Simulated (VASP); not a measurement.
# Si16C15 (a cell with a defect) in VASP: single point with PBE

Aim: the single point of Si16C15 (a cell with a defect) with PBE.

All numbers are computed with VASP 6.6.1; they aren't measurements. Logs are shortened: lines on timing, memory, paths and dates and some standing lists are left out, and cuts for length are marked.

### Step 1. The cell of the first run

The cell holds a defect, 31 atoms: a = 6.188 Å, b = 6.188 Å, c = 10.129 Å, α = 90.00°, β = 90.00°, γ = 120.00°.

### Step 2. Single point, PBE

File INCAR:

```
ALGO = Normal
EDIFF = 1E-6
ENCUT = 520
GGA = PE
GGA_COMPAT = False
ISIF = 2
ISMEAR = 0
LASPH = True
LCHARG = True
LELF = True
LREAL = Auto
LVHAR = True
LWAVE = False
NBANDS = 83
NELECT = 126.0
NELM = 120
PREC = Accurate
SIGMA = 0.01
```

File KPOINTS:

```
Automatic mesh
0
Gamma
  1 1 1
  0.25 0.25 0.25
```

File POSCAR:

```
Si16C15
1.0
    6.1879230256      0.0000000581      0.0000000000
   -3.0939615631      5.3588985078      0.0000000000
    0.0000000000      0.0000000000     10.1287833594
Si C
16 15
Direct
    0.3368619537      0.1703495991      0.9336749521
    0.1882309566      0.3308994193      0.4567218663
    0.0019262418     -0.0008113107      0.6869576191
   -0.0010468895     -0.0014956212      0.1931364747
    0.3331823400      0.6673813976      0.9349851785
    0.1692548041      0.8304879451      0.4420638054
   -0.0037218454      0.5030082677      0.6843274946
    0.0022051289      0.4954170463      0.1906675027
    0.8345513706      0.1662217101      0.9371183492
    0.6562508211      0.3468799018      0.4354765608
    0.4986654284      0.0057046506      0.6842247996
    0.5016948438     -0.0047283624      0.1910957904
    0.8315349677      0.6648386054      0.9333550566
    0.6698478974      0.8084161824      0.4583473349
    0.4836631097      0.5214686196      0.6530233715
    0.5002737172      0.4958553771      0.1894956829
    0.3392134410      0.1783308185      0.7453159192
    0.1702881568      0.3329294598      0.2560719931
    0.0054339684     -0.0039106216      0.5040476190
    0.0011548540      0.0001176788      0.0016816961
    0.3284737730      0.6741199889      0.7513678533
    0.1659342163      0.8314810782      0.2520203557
   -0.0021571804      0.4927240102      0.4988154881
    0.0006518309      0.5004208425      0.0014328864
    0.8342476000      0.1674212174      0.7499188909
    0.6682138223      0.3288403781      0.2459295804
    0.5070482533      0.0012926464      0.4988284689
    0.4998493465     -0.0005047190      0.0017970234
    0.8250480107      0.6647229237      0.7465530188
    0.6625229678      0.8247378951      0.2566201072
    0.4994952329      0.5014470262      0.0009395840
```

Potentials or basis: VASP PAW PBE potentials, release 64 (Si, C).

Command:

```
$ cat potpaw_PBE.64/Si/POTCAR potpaw_PBE.64/C/POTCAR > POTCAR
$ mpirun -np 1 vasp_std > vasp.out
```

OUTCAR:

```text
EDIFF = 1E-6
   ENCUT = 520
   GGA = PE
   ISIF = 2
   ISMEAR = 0
   LASPH = True
   LREAL = Auto
   NELECT = 126.0
   NELM = 120
   PREC = Accurate

 ion  position               nearest neighbor table
   1  0.337  0.170  0.934-  31 1.90  17 1.91  28 1.92  20 1.93  13 3.06  11 3.07   3 3.08   5 3.09
                             9 3.09   9 3.10   5 3.10  16 3.12  13 3.13
   2  0.188  0.331  0.457-  19 1.86  23 1.94  18 2.04  15 2.56  10 2.86   3 2.93  14 2.97   7 3.02
                             6 3.04
   3  0.002  0.999  0.687-  19 1.85  29 1.89  17 1.90  25 1.91  14 2.92   2 2.93   7 3.05  11 3.05
                             6 3.07  13 3.07   1 3.08   9 3.10  15 3.11  15 3.13  11 3.13   7 3.14
   4  0.999  0.999  0.193-  22 1.89  18 1.90  30 1.91  20 1.94   8 3.06  12 3.07  16 3.09  16 3.10
                             6 3.11  12 3.12   8 3.12   9 3.15
   5  0.333  0.667  0.935-  21 1.86  31 1.90  28 1.90  24 1.90   1 3.09  13 3.09   9 3.09   9 3.09
                            13 3.10   1 3.10   7 3.12  11 3.12  12 3.13   8 3.14
   6  0.169  0.830  0.442-  19 1.87  23 1.90  27 1.90  22 1.93   7 3.02  11 3.02  14 3.03   2 3.04
                             3 3.07  10 3.09  12 3.10   4 3.11  10 3.11   8 3.12
   7  0.996  0.503  0.684-  23 1.88  29 1.89  21 1.91  25 1.92  15 2.98   6 3.02   2 3.02   3 3.05
                            13 3.07  11 3.08  11 3.11  10 3.11   5 3.12   9 3.13   3 3.14
   8  0.002  0.495  0.191-  26 1.88  18 1.89  22 1.91  24 1.92   4 3.06  16 3.08  12 3.09  12 3.10
                            10 3.10  16 3.11   9 3.12   6 3.12   4 3.12   5 3.14
   9  0.835  0.166  0.937-  25 1.90  20 1.90  24 1.91  28 1.91   1 3.09   5 3.09  13 3.09   5 3.09
                            13 3.10   1 3.10   3 3.10   8 3.12  12 3.13  11 3.13   7 3.13   4 3.15
  10  0.656  0.347  0.435-  26 1.93  23 1.95  27 1.97  14 2.82   2 2.86  15 2.88  16 2.98   6 3.09
                             8 3.10   6 3.11   7 3.11  12 3.11  11 3.11
  11  0.499  0.006  0.684-  27 1.88  17 1.88  21 1.90  25 1.92  15 2.97   6 3.02  14 3.02   3 3.05
                             1 3.07   7 3.08   7 3.11  10 3.11   5 3.12   9 3.13   3 3.13
  12  0.502  0.995  0.191-  26 1.87  30 1.90  22 1.90  28 1.92   4 3.07  16 3.09   8 3.09   8 3.10
                            16 3.10   6 3.10  10 3.11   4 3.12   9 3.13   5 3.13
  13  0.832  0.665  0.933-  29 1.89  31 1.91  24 1.92  20 1.93   1 3.06   7 3.07   3 3.07   5 3.09
                             9 3.09   9 3.10   5 3.10   1 3.13  16 3.14
  14  0.670  0.808  0.458-  19 1.86  27 1.95  30 2.05  15 2.51  10 2.82   3 2.92   2 2.97  11 3.02
                             6 3.03
  15  0.484  0.521  0.653-  21 1.93  29 2.07  17 2.07  14 2.51   2 2.56  10 2.88  11 2.97   7 2.98
                             3 3.11   3 3.13
  16  0.500  0.496  0.189-  26 1.88  30 1.89  18 1.89  31 1.91  10 2.98   8 3.08  12 3.09   4 3.09
                             4 3.10  12 3.10   8 3.11   1 3.12  13 3.14
  17  0.339  0.178  0.745-  11 1.88   3 1.90   1 1.91  15 2.07
  18  0.170  0.333  0.256-   8 1.89  16 1.89   4 1.90   2 2.04
  19  0.005  0.996  0.504-   3 1.85   2 1.86  14 1.86   6 1.87
  20  0.001  0.000  0.002-   9 1.90  13 1.93   1 1.93   4 1.94
  21  0.328  0.674  0.751-   5 1.86  11 1.90   7 1.91  15 1.93
  22  0.166  0.831  0.252-   4 1.89  12 1.90   8 1.91   6 1.93
  23  0.998  0.493  0.499-   7 1.88   6 1.90   2 1.94  10 1.95
  24  0.001  0.500  0.001-   5 1.90   9 1.91  13 1.92   8 1.92
  25  0.834  0.167  0.750-   9 1.90   3 1.91   7 1.92  11 1.92
  26  0.668  0.329  0.246-  12 1.87   8 1.88  16 1.88  10 1.93
  27  0.507  0.001  0.499-  11 1.88   6 1.90  14 1.95  10 1.97
  28  0.500  0.999  0.002-   5 1.90   9 1.91   1 1.92  12 1.92
  29  0.825  0.665  0.747-   3 1.89   7 1.89  13 1.89  15 2.07
  30  0.663  0.825  0.257-  16 1.89  12 1.90   4 1.91  14 2.05
  31  0.499  0.501  0.001-   1 1.90   5 1.90  13 1.91  16 1.91

  LATTYP: Found a hexagonal cell.
 ALAT       =     6.1879230256
 C/A-ratio  =     1.6368631797

  Lattice vectors:

 A1 = (   6.1879230256,   0.0000000581,   0.0000000000)
 A2 = (  -3.0939615631,   5.3588985078,   0.0000000000)
 A3 = (   0.0000000000,   0.0000000000,  10.1287833594)

Analysis of symmetry for initial positions (statically):
=====================================================================
 Subroutine PRICEL returns:
 Original cell was already a primitive cell.

 Routine SETGRP: Setting up the symmetry group for a
 hexagonal supercell.

 Subroutine GETGRP returns: Found  1 space group operations
 (whereof  1 operations were pure point group operations)
 out of a pool of 24 trial point group operations.

The static configuration has the point symmetry C_1 .

Analysis of symmetry for dynamics (positions and initial velocities):
=====================================================================
[... 108 lines left out ...]
     0.161605112  0.093302757  0.000000000     1.000000000  0.000000000  0.000000000
    -0.000000002  0.186605511  0.000000000     0.000000000  1.000000000  0.000000000
     0.000000000  0.000000000  0.098728541     0.000000000  0.000000000  1.000000000

  Length of vectors
     0.186605511  0.186605511  0.098728541

  Shift w.r.t. Gamma in fractional coordinates (k-lattice)
     0.250000000  0.250000000  0.250000000

 Subroutine IBZKPT returns following result:
 ===========================================

 Found      6 irreducible k-points:

 Following reciprocal coordinates:
            Coordinates               Weight
  0.250000  0.250000  0.250000      2.000000
 -0.250000  0.500000  0.250000      2.000000
  0.500000  0.250000  0.250000      2.000000
 -0.250000 -0.250000  0.250000      2.000000
  0.250000  0.500000  0.250000      2.000000
  0.500000 -0.250000  0.250000      2.000000
   k-points           NKPTS =      6   k-points in BZ     NKDIM =      6   number of bands    NBANDS=     83
   number of dos      NEDOS =    301   number of ions     NIONS =     31
   total plane-waves  NPLWV = 184320
   dimension x,y,z NGX =    48 NGY =   48 NGZ =   80
   dimension x,y,z NGXF=    96 NGYF=   96 NGZF=  160
   ions per type =              16  15
   NGX,Y,Z   is equivalent  to a cutoff of  12.90, 12.90, 13.13 a.u.
   NGXF,Y,Z  is equivalent  to a cutoff of  25.79, 25.79, 26.26 a.u.
 SYSTEM =  unknown system
   PREC   = accura    normal or accurate (medium, high low for compatibility)
   ISTART =      0    job   : 0-new  1-cont  2-samecut
   ICHARG =      2    charge: 1-file 2-atom 10-const
   ISPIN  =      1    spin polarized calculation?
   LNONCOLLINEAR =      F non collinear calculations
   LSORBIT =      F    spin-orbit coupling
   LASPH  =      T    aspherical Exc in radial PAW
   ENCUT  =  520.0 eV  38.22 Ry    6.18 a.u.  11.51 11.51 18.83*2*pi/ulx,y,z
   NELM   =    120;   NELMIN=  2; NELMDL= -5     # of ELM steps
   EDIFF  = 0.1E-05   stopping-criterion for ELM
   LREAL  =      T    real-space projection
   EDIFFG = 0.1E-04   stopping-criterion for IOM
   NSW    =      0    number of steps for IOM
   IBRION =     -1    ionic relax: 0-MD 1-quasi-New 2-CG
   NFREE  =      0    steps in history (QN), initial steepest desc. (CG)
   ISIF   =      2    stress and relaxation
   ISYM   =      2    0-nonsym 1-usesym 2-fastsym
   POTIM  = 0.5000    time-step for ionic-motion
   TEBEG  =    0.0;   TEEND  =   0.0 temperature during run
   PSTRESS=    0.0 pullay stress
   NELECT =     126.0000    total number of electrons
   NUPDOWN=      -1.0000    fix difference up-down
   EMIN   =  10.00;   EMAX   =-10.00  energy-range for DOS
   EFERMI =   0.00;   METHOD = LEGACY
   ISMEAR =     0;   SIGMA  =   0.01  broadening in eV -4-tet -1-fermi 0-gaus
   EFERMI_NEDOS =   21; number of points for ismear=-14 and -15
   IALGO  =     38    algorithm
   IMIX   =      4    mixing-type and parameters
     AMIX     =   0.40;   BMIX     =  1.00
     AMIX_MAG =   1.60;   BMIX_MAG =  1.00
  volume/ion in A,a.u.               =      10.83        73.12
  Fermi-wavevector in a.u.,A,eV,Ry     =   1.180699  2.231197 18.967196  1.394050
  Thomas-Fermi vector in A             =   2.316986
   LORBIT       =      0    0 simple, 1 ext, 2 COOP (PROOUT), +10 PAW based schemes
   GGA     = PE    functional components
   LHFCALC =     F    Hartree Fock is set to
   AEXX    =    0.0000 exact exchange contribution
   IVDW    =     0    specifies the selected vdW correction
   LEPSILON=     F    determine dielectric tensor
   LRPA    =     F    only Hartree local field effects (RPA)
 non-spin polarized calculation
 Gauss-broadening in eV      SIGMA  =   0.01
  energy-cutoff  :      520.00
  volume of cell :      335.88
 maximum number of plane-waves:      9024
 NGX is ok and might be reduce to    48

 number of electron     125.9999999 magnetization

 Free energy of the ion-electron system (eV)
  ---------------------------------------------------
  ext. energy  EPLUGINS =         0.00000000
  ---------------------------------------------------
  free energy    TOTEN  =      -214.02645217 eV

  energy without entropy =     -214.02645217  energy(sigma->0) =     -214.02645217

 E-fermi :   9.3834     XC(G=0): -11.3084

 val. band max:        9.3299527218   @ k =   0.5000   0.2500   0.2500
 cond. band min:       9.9091689186   @ k =   0.2500   0.5000   0.2500
 fundamental gap:      0.5792161968
 Fermi energy:         9.3833934185

 k-point     1 :       0.2500    0.2500    0.2500
  band No.  band energies     occupation
      1      -6.7387      2.00000
      2      -6.0484      2.00000
      3      -5.7814      2.00000
      4      -5.6562      2.00000
      5      -5.0998      2.00000
      6      -5.0353      2.00000
[... 457 lines left out ...]
     74      13.2328      0.00000
     75      13.3259      0.00000
 [bands above 75 left out]

------------------------ aborting loop because EDIFF is reached ----------------------------------------

  FORCE on cell =-STRESS in cart. coord.  units (eV):
  Direction    XX          YY          ZZ          XY          YZ          ZX
  --------------------------------------------------------------------------------------
  -------------------------------------------------------------------------------------
  Total       17.9449352     18.4192666     14.6306118      0.7880671      3.1884234     -4.2389379
  in kB       85.6001958     87.8628320     69.7903457      3.7592053     15.2092866    -20.2204082
  external PRESSURE =      81.0844578 kB  Pullay stress =       0.0000000 kB

 VOLUME and BASIS-vectors are now :
 -----------------------------------------------------------------------------
  energy-cutoff  :      520.00
  volume of cell :      335.88
      direct lattice vectors                 reciprocal lattice vectors
     6.187923026  0.000000058  0.000000000     0.161605112  0.093302757  0.000000000
    -3.093961563  5.358898508  0.000000000    -0.000000002  0.186605511  0.000000000
     0.000000000  0.000000000 10.128783359     0.000000000  0.000000000  0.098728541

 POSITION                                       TOTAL-FORCE (eV/Angst)
 -----------------------------------------------------------------------------------
      1.55742      0.91289      9.45699        -0.091758      0.115442     -0.119861
      0.14097      1.77326      4.62604         0.068904      0.270113      0.091925
     -3.07953      5.35455      6.95804         0.146597      0.057785      0.126214
      3.09211      5.35088      1.95624        -0.075214     -0.052807      0.041013
     -0.00315      3.57643      9.47026        -0.015785      0.015420     -0.016336
     -1.52216      4.45050      4.47757         0.374618     -0.144460      0.001559
[... 23 lines left out ...]
      1.54793      4.41969      2.59925         0.300377     -0.104872      0.023610
      1.53938      2.68720      0.00952         0.079918     -0.046222      0.017798
 -----------------------------------------------------------------------------------
    total drift:                               -0.033841      0.015741     -0.031032

  FREE ENERGIE OF THE ION-ELECTRON SYSTEM (eV)
  ---------------------------------------------------
  free  energy   TOTEN  =      -214.0264521737 eV

  energy  without entropy=     -214.0264521737  energy(sigma->0) =     -214.02645217
```

Wall time 3.9 min (1 thread of Intel Xeon 8481C, shared host); peak memory 0.46 GiB.

Results:

- Free energy: -214.0265 eV
- Largest force: 0.610 eV/Å

Forces in eV/Å, atoms in the order of the input:
```
Si  -0.092  0.115 -0.120
Si   0.069  0.270  0.092
Si   0.147  0.058  0.126
Si  -0.075 -0.053  0.041
Si  -0.016  0.015 -0.016
Si   0.375 -0.144  0.002
Si   0.036 -0.075 -0.100
Si  -0.174  0.145  0.001
Si  -0.125  0.044 -0.061
Si  -0.005 -0.209  0.573
Si   0.129 -0.011 -0.181
Si  -0.124  0.038  0.029
Si  -0.192  0.008  0.056
Si  -0.360 -0.090  0.080
Si   0.125 -0.096 -0.389
Si  -0.050  0.080 -0.020
C   -0.299  0.079  0.144
C    0.266 -0.061  0.000
C   -0.153  0.027 -0.182
C    0.048 -0.073 -0.006
C   -0.096  0.001 -0.061
C    0.140 -0.088  0.018
C   -0.064  0.008  0.009
C    0.086 -0.052  0.013
C   -0.116  0.065  0.039
C    0.154 -0.010 -0.054
C    0.015  0.161 -0.019
C    0.096 -0.030 -0.037
C   -0.124  0.028 -0.016
C    0.300 -0.105  0.024
C    0.080 -0.046  0.018
```

Caveat: the k points lie up to 0.59 Å⁻¹ apart; the cell carries a net charge on a neutralising background, which shifts energy and pressure; the cell is charged against a uniform background, so pressure and absolute levels hang on convention.
